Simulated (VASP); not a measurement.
# RuBr2 in VASP: notebook

RuBr2 is run at these levels: PBE, LDA, r2SCAN; tasks: single point.

Program: VASP 6.6.1. These are calculated values, not measurements. Logs are shortened: lines on timing, memory, paths and dates and some standing lists are left out, and cuts for length are marked.

### 1 The cell of the first run

The cell holds a slab with vacuum, 3 atoms: a = 3.744 Å, b = 3.744 Å, c = 30.200 Å, α = 90.00°, β = 90.00°, γ = 120.00°.

### 2 Single point, PBE

The input, INCAR:

```
ALGO     = Normal         # electronic algorithm
DIPOL    = 0.5 0.5 0.298
EDIFF    = 1E-7           # SCF threshold, eV
ENCUT    = 520            # plane-wave cutoff, eV
GGA      = PE             # functional
IDIPOL   = 3            
ISIF     = 2              # what is computed and relaxed
ISMEAR   = -1             # smearing method
LASPH    = T              # aspherical terms in the spheres
LCHARG   = F              # write CHGCAR
LDIPOL   = T            
LREAL    = F              # projectors in reciprocal space
LWAVE    = F              # write WAVECAR
NBANDS   = 21             # bands
NELM     = 100            # most SCF steps
PREC     = Accurate       # precision mode
SIGMA    = 0.02           # smearing width, eV
```

The input, KPOINTS:

```
k-points
0
Gamma
  12 12 1
```

The input, POSCAR:

```
RuBr2
1.0
    3.7442279224      0.0000000000      0.0000000000
   -1.8721139612      3.2425964984      0.0000000000
    0.0000000000      0.0000000000     30.2001116944
Ru Br
1 2
Direct
    0.0000000000      0.0000000000      0.2980121428
    0.3333333333      0.6666666667      0.3423956968
    0.6666666667      0.3333333333      0.2536285889
```

Potentials or basis: VASP PAW PBE potentials, release 64 (Ru_pv, Br).

Started as:

```bash
cat potpaw_PBE.64/Ru_pv/POTCAR potpaw_PBE.64/Br/POTCAR > POTCAR
mpirun -np 1 vasp_std > vasp.out
```

OUTCAR:

```text
EDIFF = 1E-7
   ENCUT = 520
   GGA = PE
   ISIF = 2
   ISMEAR = -1
   LASPH = T
   LREAL = F
   NELM = 100
   PREC = Accurate

 ion  position               nearest neighbor table
   1  0.000  0.000  0.298-   3 2.54   3 2.54   3 2.54   2 2.54   2 2.54   2 2.54
   2  0.333  0.667  0.342-   1 2.54   1 2.54   1 2.54
   3  0.667  0.333  0.254-   1 2.54   1 2.54   1 2.54

  LATTYP: Found a hexagonal cell.
 ALAT       =     3.7442279224
 C/A-ratio  =     8.0657781311

  Lattice vectors:

 A1 = (   3.7442279224,   0.0000000000,   0.0000000000)
 A2 = (  -1.8721139612,   3.2425964984,   0.0000000000)
 A3 = (   0.0000000000,   0.0000000000,  30.2001116944)

Analysis of symmetry for initial positions (statically):
=====================================================================
 Subroutine PRICEL returns:
 Original cell was already a primitive cell.

 Routine SETGRP: Setting up the symmetry group for a
 hexagonal supercell.

 Subroutine GETGRP returns: Found 12 space group operations
 (whereof  6 operations were pure point group operations)
 out of a pool of 24 trial point group operations.

The static configuration has the point symmetry C_3v.
 The point group associated with its full space group is D_3d.

Analysis of symmetry for dynamics (positions and initial velocities):
=====================================================================
 Subroutine PRICEL returns:
 Original cell was already a primitive cell.

 Routine SETGRP: Setting up the symmetry group for a
 hexagonal supercell.

 Subroutine GETGRP returns: Found 12 space group operations
 (whereof  6 operations were pure point group operations)
 out of a pool of 24 trial point group operations.

The dynamic configuration has the point symmetry C_3v.
 The point group associated with its full space group is D_3d.

 Subroutine INISYM returns: Found 12 space group operations
 (whereof  6 operations are pure point group operations),
 and found     1 'primitive' translations

----------------------------------------------------------------------------------------

                                     Primitive cell

  volume of cell :     366.6602

  direct lattice vectors                    reciprocal lattice vectors
     3.744227922  0.000000000  0.000000000     0.267077758  0.154197416  0.000000000
    -1.872113961  3.242596498  0.000000000     0.000000000  0.308394831  0.000000000
     0.000000000  0.000000000 30.200111694     0.000000000  0.000000000  0.033112460

  length of vectors
     3.744227922  3.744227922 30.200111694     0.308394831  0.308394831  0.033112460

  position of ions in fractional coordinates (direct lattice)
     0.000000000  0.000000000  0.298012143
     0.333333333  0.666666667  0.342395697
     0.666666667  0.333333333  0.253628589

  ion indices of the primitive-cell ions
   primitive index   ion index
                 1           1
                 2           2
                 3           3

----------------------------------------------------------------------------------------

 KPOINTS: k-points

Automatic generation of k-mesh.
 Grid dimensions read from file:
 generate k-points for:   12   12    1

 Generating k-lattice:

  Cartesian coordinates                     Fractional coordinates (reciprocal lattice)
     0.022256480  0.012849785  0.000000000     0.083333333  0.000000000  0.000000000
     0.000000000  0.025699569  0.000000000     0.000000000  0.083333333  0.000000000
     0.000000000  0.000000000  0.033112460     0.000000000  0.000000000  1.000000000

  Length of vectors
     0.025699569  0.025699569  0.033112460

  Shift w.r.t. Gamma in fractional coordinates (k-lattice)
     0.000000000  0.000000000  0.000000000

 Subroutine IBZKPT returns following result:
 ===========================================

 Found     19 irreducible k-points:

 Following reciprocal coordinates:
            Coordinates               Weight
  0.000000  0.000000  0.000000      1.000000
  0.083333  0.000000  0.000000      6.000000
  0.166667  0.000000  0.000000      6.000000
  0.250000  0.000000  0.000000      6.000000
  0.333333  0.000000  0.000000      6.000000
  0.416667  0.000000  0.000000      6.000000
[... 11 lines left out ...]
  0.333333  0.250000  0.000000     12.000000
  0.333333  0.333333  0.000000      2.000000
   k-points           NKPTS =     19   k-points in BZ     NKDIM =     19   number of bands    NBANDS=     21
   number of dos      NEDOS =    301   number of ions     NIONS =      3
   total plane-waves  NPLWV = 188160
   dimension x,y,z NGX =    28 NGY =   28 NGZ =  240
   dimension x,y,z NGXF=    56 NGYF=   56 NGZF=  480
   ions per type =               1   2
   NGX,Y,Z   is equivalent  to a cutoff of  12.43, 12.43, 13.21 a.u.
   NGXF,Y,Z  is equivalent  to a cutoff of  24.86, 24.86, 26.42 a.u.
 SYSTEM =  unknown system
   PREC   = accura    normal or accurate (medium, high low for compatibility)
   ISTART =      0    job   : 0-new  1-cont  2-samecut
   ICHARG =      2    charge: 1-file 2-atom 10-const
   ISPIN  =      1    spin polarized calculation?
   LNONCOLLINEAR =      F non collinear calculations
   LSORBIT =      F    spin-orbit coupling
   LASPH  =      T    aspherical Exc in radial PAW
   ENCUT  =  520.0 eV  38.22 Ry    6.18 a.u.   6.96  6.96 56.15*2*pi/ulx,y,z
   NELM   =    100;   NELMIN=  2; NELMDL= -5     # of ELM steps
   EDIFF  = 0.1E-06   stopping-criterion for ELM
   LREAL  =      F    real-space projection
   EDIFFG = 0.1E-05   stopping-criterion for IOM
   NSW    =      0    number of steps for IOM
   IBRION =     -1    ionic relax: 0-MD 1-quasi-New 2-CG
   NFREE  =      0    steps in history (QN), initial steepest desc. (CG)
   ISIF   =      2    stress and relaxation
   ISYM   =      2    0-nonsym 1-usesym 2-fastsym
   POTIM  = 0.5000    time-step for ionic-motion
   TEBEG  =    0.0;   TEEND  =   0.0 temperature during run
   PSTRESS=    0.0 pullay stress
   NELECT =      28.0000    total number of electrons
   NUPDOWN=      -1.0000    fix difference up-down
   EMIN   =  10.00;   EMAX   =-10.00  energy-range for DOS
   EFERMI =   0.00;   METHOD = LEGACY
   ISMEAR =    -1;   SIGMA  =   0.02  broadening in eV -4-tet -1-fermi 0-gaus
   EFERMI_NEDOS =   21; number of points for ismear=-14 and -15
   IALGO  =     38    algorithm
   IMIX   =      4    mixing-type and parameters
     AMIX     =   0.40;   BMIX     =  1.00
     AMIX_MAG =   1.60;   BMIX_MAG =  1.00
  volume/ion in A,a.u.               =     122.22       824.78
  Fermi-wavevector in a.u.,A,eV,Ry     =   0.694554  1.312517  6.563529  0.482406
  Thomas-Fermi vector in A             =   1.777080
   LORBIT       =      0    0 simple, 1 ext, 2 COOP (PROOUT), +10 PAW based schemes
   GGA     = PE    functional components
   LHFCALC =     F    Hartree Fock is set to
   AEXX    =    0.0000 exact exchange contribution
   IVDW    =     0    specifies the selected vdW correction
   LEPSILON=     F    determine dielectric tensor
   LRPA    =     F    only Hartree local field effects (RPA)
 non-spin polarized calculation
  energy-cutoff  :      520.00
  volume of cell :      366.66
 maximum number of plane-waves:      9920
 NGX is ok and might be reduce to    28
   NGX = 13   NGY = 13   NGZ =113

 dipolmoment           0.000000      0.000000     -0.000000 electrons x Angstroem

 number of electron      27.9999999 magnetization

 dipolmoment           0.000000      0.000000      0.000000 electrons x Angstroem

 Free energy of the ion-electron system (eV)
  ---------------------------------------------------
  ext. energy  EPLUGINS =         0.00000000
  ---------------------------------------------------
  free energy    TOTEN  =       -12.75870538 eV

  energy without entropy =      -12.75870538  energy(sigma->0) =      -12.75870538

 E-fermi :  -2.3800     XC(G=0):  -2.1948

 val. band max:       -2.9155414215   @ k =   0.2500   0.0000   0.0000
 cond. band min:      -1.8277441139   @ k =   0.2500   0.0000   0.0000
 fundamental gap:      1.0877973076
 Fermi energy:        -2.3799617956

 k-point     1 :       0.0000    0.0000    0.0000
  band No.  band energies     occupation
      1     -44.8142      2.00000
      2     -44.8142      2.00000
      3     -44.7872      2.00000
      4     -19.6458      2.00000
      5     -18.7601      2.00000
      6      -8.7896      2.00000
[... 13 lines left out ...]
     20       1.7918      0.00000
     21       2.1646      0.00000

 k-point     2 :       0.0833    0.0000    0.0000
  band No.  band energies     occupation
      1     -44.8162      2.00000
      2     -44.8147      2.00000
      3     -44.7868      2.00000
      4     -19.6015      2.00000
      5     -18.7588      2.00000
      6      -8.7287      2.00000
[... 13 lines left out ...]
     20       2.1465      0.00000
     21       2.2736      0.00000

 k-point     3 :       0.1667    0.0000    0.0000
  band No.  band energies     occupation
      1     -44.8216      2.00000
      2     -44.8159      2.00000
      3     -44.7858      2.00000
      4     -19.4771      2.00000
      5     -18.7557      2.00000
      6      -8.5708      2.00000
[... 13 lines left out ...]
     20       2.5360      0.00000
     21       2.6949      0.00000
[... 337 lines left out ...]
 k-point    18 :       0.3333    0.2500    0.0000
  band No.  band energies     occupation
      1     -44.8381      2.00000
      2     -44.8297      2.00000
      3     -44.7813      2.00000
      4     -18.8094      2.00000
      5     -18.7708      2.00000
      6      -8.8409      2.00000
[... 13 lines left out ...]
     20       4.8410      0.00000
     21       5.1331      0.00000

 k-point    19 :       0.3333    0.3333    0.0000
  band No.  band energies     occupation
      1     -44.8345      2.00000
      2     -44.8345      2.00000
      3     -44.7811      2.00000
      4     -18.7759      2.00000
      5     -18.7759      2.00000
      6      -8.5687      2.00000
[... 13 lines left out ...]
     20       4.7090      0.00000
     21       5.1982      0.00000

------------------------ aborting loop because EDIFF is reached ----------------------------------------

 vacuum level on the upper side and lower side of the slab       (xc-potential included)        -0.006        -0.006

  FORCE on cell =-STRESS in cart. coord.  units (eV):
  Direction    XX          YY          ZZ          XY          YZ          ZX
  --------------------------------------------------------------------------------------
  -------------------------------------------------------------------------------------
  Total        0.3515869      0.3515869     -0.2751653      0.0000000      0.0000000      0.0000000
  in kB        1.5363125      1.5363125     -1.2023764      0.0000000      0.0000000      0.0000000
  external PRESSURE =       0.6234162 kB  Pullay stress =       0.0000000 kB

 VOLUME and BASIS-vectors are now :
 -----------------------------------------------------------------------------
  energy-cutoff  :      520.00
  volume of cell :      366.66
      direct lattice vectors                 reciprocal lattice vectors
     3.744227922  0.000000000  0.000000000     0.267077758  0.154197416  0.000000000
    -1.872113961  3.242596498  0.000000000     0.000000000  0.308394831  0.000000000
     0.000000000  0.000000000 30.200111694     0.000000000  0.000000000  0.033112460

 POSITION                                       TOTAL-FORCE (eV/Angst)
 -----------------------------------------------------------------------------------
      0.00000      0.00000      9.00000         0.000000      0.000000      0.000000
     -0.00000      2.16173     10.34039         0.000000     -0.000000     -0.097144
      1.87211      1.08087      7.65961        -0.000000      0.000000      0.097144
 -----------------------------------------------------------------------------------
    total drift:                                0.000000      0.000000     -0.000018

  FREE ENERGIE OF THE ION-ELECTRON SYSTEM (eV)
  ---------------------------------------------------
  free  energy   TOTEN  =       -12.7587053805 eV

  energy  without entropy=      -12.7587053805  energy(sigma->0) =      -12.75870538

 vacuum level on the upper side and lower side of the slab         1.779         1.779
```

Run time: 5.7 min. Hardware: 1 thread of Oxide Virtual Turin-like, shared host; peak memory 0.5 GiB.

What came out:

```
Free energy            : -12.7587 eV
Largest force          : 0.097 eV/Å
Band gap on the k mesh : 1.09 eV
```

Forces in eV/Å, atoms in the order of the input:
```
Ru   0.000  0.000  0.000
Br   0.000  0.000 -0.097
Br   0.000  0.000  0.097
```

### 3 Single point, LDA

The input, INCAR:

```
ALGO     = Normal         # electronic algorithm
DIPOL    = 0.5 0.5 0.298
EDIFF    = 1E-6           # SCF threshold, eV
ENCUT    = 520            # plane-wave cutoff, eV
IDIPOL   = 3            
ISIF     = 2              # what is computed and relaxed
ISMEAR   = 0              # smearing method
LASPH    = T              # aspherical terms in the spheres
LCHARG   = F              # write CHGCAR
LDIPOL   = T            
LREAL    = F              # projectors in reciprocal space
LWAVE    = F              # write WAVECAR
NBANDS   = 21             # bands
NELM     = 60             # most SCF steps
PREC     = Accurate       # precision mode
SIGMA    = 0.01           # smearing width, eV
```

KPOINTS is that of step 2.

POSCAR is that of step 2.

Potentials or basis: VASP PAW LDA potentials, release 64 (Ru_pv, Br).

Started as:

```bash
cat potpaw_LDA.64/Ru_pv/POTCAR potpaw_LDA.64/Br/POTCAR > POTCAR
mpirun -np 1 vasp_std > vasp.out
```

It took 5.2 min on 1 thread of Oxide Virtual Turin-like, shared host; peak memory 0.38 GiB.

The run converged. Its results:

```
Free energy            : -15.0148 eV
Largest force          : 0.855 eV/Å
Band gap on the k mesh : 0.95 eV
```

Forces on the atoms (eV/Å):
```
Ru   0.000  0.000  0.000
Br   0.000  0.000 -0.855
Br   0.000  0.000  0.855
```

Levels at points of the mesh, in eV from the valence-band top:
| k point | band 10 | band 11 | band 12 | band 13 | band 14 | band 15 | band 16 | band 17 | band 18 | band 19 |
| --- | --- | --- | --- | --- | --- | --- | --- | --- | --- | --- |
| (0.00, 0.00, 0.00) | -2.62 | -2.62 | -1.16 | -1.16 | -0.28 | 1.78 | 1.78 | 3.33 | 4.32 | 4.58 |
| (0.50, 0.00, 0.00) | -3.81 | -3.63 | -1.19 | -0.42 | -0.25 | 1.72 | 1.75 | 4.82 | 5.05 | 6.75 |

### 4 Single point, r2SCAN

POSCAR is that of step 3.

The input, INCAR.step1:

```
PREC = Accurate
ENCUT = 520
ISMEAR = -1
SIGMA = 0.02
LREAL = False
LASPH = True
NELM = 100
LDIPOL = True
IDIPOL = 3
DIPOL = 0.5 0.5 0.298
NBANDS = 21
GGA = PE
ALGO = Normal
EDIFF = 1E-4
LWAVE = True
LCHARG = False
```

The input, INCAR.step2:

```
PREC = Accurate
ENCUT = 520
EDIFF = 1E-6
ISMEAR = -1
SIGMA = 0.02
LREAL = False
LASPH = True
NELM = 100
ALGO = Normal
ISIF = 2
LWAVE = False
LCHARG = True
LDIPOL = True
IDIPOL = 3
DIPOL = 0.5 0.5 0.298
METAGGA = R2SCAN
LMIXTAU = True
LELF = True
LVHAR = True
LVACPOTAV = True
NBANDS = 21
ISTART = 1
```

The input, KPOINTS:

```
regular mesh
0
Gamma
  12 12 1
```

Potentials or basis: VASP PAW PBE potentials, release 64 (Ru_pv, Br).

Started as:

```bash
cat potpaw_PBE.64/Ru_pv/POTCAR potpaw_PBE.64/Br/POTCAR > POTCAR
cp INCAR.step1 INCAR
mpirun -np 1 vasp_std > vasp.out
cp INCAR.step2 INCAR
mpirun -np 1 vasp_std > vasp.out
```

Run time: 21 min. Hardware: 1 thread of Oxide Virtual Turin-like, shared host; peak memory 0.53 GiB.

The run converged. Its results:

```yaml
Free_energy: -52.6720 eV
Largest_force: 0.018 eV/Å
Band_gap_on_the_k_mesh: 1.55 eV
```

Forces on the atoms (eV/Å):
```
Ru   0.000  0.000  0.000
Br   0.000  0.000  0.018
Br   0.000  0.000 -0.018
```

Levels at points of the mesh, in eV from the valence-band top:
```csv
k point,band 12,band 13,band 14,band 15,band 16,band 17
"(0.00, 0.00, 0.00)",-1.10,-1.10,-0.22,2.26,2.26,4.32
"(0.50, 0.00, 0.00)",-1.08,-0.44,-0.27,2.23,2.33,5.64
```

Caveat: the PAW data sets were made with another functional, which shifts forces and pressure a little.

### 5 The runs side by side

| level | potentials or basis | smearing | gap on the mesh (eV) | largest force (eV/Å) |
| --- | --- | --- | --- | --- |
| PBE | VASP PAW PBE potentials, release 64 (Ru_pv, Br) | fermi-dirac 0.02 eV | 1.09 | 0.10 |
| LDA | VASP PAW LDA potentials, release 64 (Ru_pv, Br) | gaussian 0.01 eV | 0.95 | 0.85 |
| r2SCAN | VASP PAW PBE potentials, release 64 (Ru_pv, Br) | fermi-dirac 0.02 eV | 1.55 | 0.02 |

Alike in all rows: task single point; no spin polarisation; cell a = 3.744, b = 3.744, c = 30.200 Å, angles 90.0, 90.0, 120.0°, 3 atoms; k mesh 12 × 12 × 1; cutoff (eV) 520.

Caveats: the PAW data sets were made with another functional, which shifts forces and pressure a little (at least some runs).

Absolute energies hang on the potentials; compare differences alone.
